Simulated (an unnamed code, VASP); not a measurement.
# One calculation of LaTaO, two programs

```
La Ta O
1.0
     4.44770    0.00000    0.00000
     0.00000    4.44770    0.00000
     0.00000    0.00000    8.61919
La Ta O
2 2 2
Direct
  0.00000 0.50000 0.00000
  0.50000 0.00000 0.00000
  0.00000 0.00000 0.62944
  0.00000 0.00000 0.37056
  0.00000 0.00000 0.14393
  0.00000 0.00000 0.85607
```

Alike in both runs: functional PBE; k mesh 8 × 8 × 6; occupations gaussian, width 0.1 eV; no spin polarisation.

The unnamed code relaxed the structure, and its values are those at the end. VASP's run is a single point on that final structure, the one shown.

|  | VASP | unnamed code |
| --- | --- | --- |
| version | VASP 6.6.1 | unnamed code |
| potentials or method | VASP PAW PBE potentials, release 64 (La, Ta_pv, O) | scalar-relativistic, plane waves, PAW |
| plane-wave cutoff (eV) | 520 | 420 |
| valence electrons in the cell | 56 | 60 |

|  | VASP | unnamed code | unnamed code less VASP |
| --- | --- | --- | --- |
| gap on the k mesh at the Fermi level (eV) | none | none | - |
| pressure (GPa) | 0.2 | 0.0 | -0.13 |
| rms of the force components (eV/Å) | 0.041 | 0.002 | -0.0387 |

A gap of «none» marks a metal or a gap that the smearing closes. VASP's potentials hold 56 valence electrons a cell and the unnamed code's 60, so a difference there can come from the potentials and not from the codes.

Spin-orbit coupling is off throughout.

Cost of the runs:

|  | unnamed code | VASP |
| --- | --- | --- |
| wall time | 129 s | not given |
| run on | 1 thread | 1 core |
| processor | Arm Neoverse V2 | Intel Xeon 8259CL |
| launch command | `dft run input.yaml --threads 1 --pin off --max-ram 2560MiB --backend cpu --events-out ev --progress --plain --runs-dir out` | `mpirun -np 1 vasp_std > vasp.out` |

Each time is that of a single run on a host shared with other jobs, which can slow it. The unnamed code's time covers its whole relaxation, of 5 steps. The unnamed code was a development build. These times show the scale of the cost.
